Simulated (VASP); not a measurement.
Crystal: Si3C.

```xyz
4
Lattice="2.6512 0.0000 0.0000 0.0000 2.6512 0.0000 0.0000 0.0000 7.1068" Properties=species:S:1:pos:R:3 pbc="T T T"
Si    0.0000    0.0000    0.0000
Si    1.3256    1.3256    2.3581
Si    1.3256    1.3256    4.7487
C     0.0000    0.0000    3.5534
```

```yaml
Program: VASP 6.6.1
Task: relaxation of cell and atoms
Functional: PBE
Potentials_or_basis: VASP PAW PBE potentials, release 64 (Si, C)
Cutoff: 600 eV
k_mesh: 18 × 18 × 8
Occupations: gaussian, width 0.1 eV
Spin: no spin polarisation
```

At the start: pressure -0.1 GPa; volume 12.49 Å³/atom.

Task: Where does the relaxation end?

Result: Over 22 steps the energy falls by 37.7 meV/atom and the volume is 11.63 Å³/atom (-6.9 %); space group P4/mmm (No. 123, to 0.1 Å) before and after.

The path:
```csv
step,energy change (eV),largest force (eV/Å),pressure (GPa),volume (Å³)
1,0.0000,0.1377,-0.10,49.95
2,-0.0137,0.1348,-0.49,49.89
3,-0.0419,0.3275,-1.17,49.73
4,-0.0710,0.5930,-2.17,49.31
5,-0.0155,1.4387,-1.52,48.08
6,-0.0686,0.9651,-2.10,49.00
7,-0.0709,0.8710,-2.09,49.12
8,-0.0737,0.8619,-2.12,49.07
9,-0.0811,0.8350,-2.19,48.92
10,-0.0939,0.7636,-2.41,48.62
11,-0.1123,0.5797,-2.51,48.00
12,-0.1133,0.4910,-2.41,47.79
13,-0.1241,0.4229,-2.11,47.61
14,-0.1473,0.1430,-1.13,47.06
15,-0.1334,0.2498,1.49,45.95
16,-0.1500,0.0612,-0.26,46.64
17,-0.1505,0.0219,-0.50,46.75
18,-0.1505,0.0133,-0.54,46.77
19,-0.1508,0.0050,-0.32,46.69
20,-0.1509,0.0325,0.00,46.56
21,-0.1509,0.0241,0.01,46.55
22,-0.1510,0.0011,0.05,46.51
```

Final structure:
```
CELL_PARAMETERS angstrom
2.74948 0.00000 0.00000
0.00000 2.74948 0.00000
0.00000 0.00000 6.15288
ATOMIC_POSITIONS crystal
Si 0.00000 0.00000 0.00000
Si 0.50000 0.50000 0.30884
Si 0.50000 0.50000 0.69116
C 0.00000 0.00000 0.50000
```

Caveat: the highest band is partly filled, so the run has too few bands.

Timing: the PBE cell relaxation behind this (4 atoms in its input) took 15 min (wall time) on one MPI rank of Intel Xeon 6975P-C (Granite Rapids). Command: `mpirun -np 1 vasp_std > vasp.out`. The host was shared, so the time is rough.
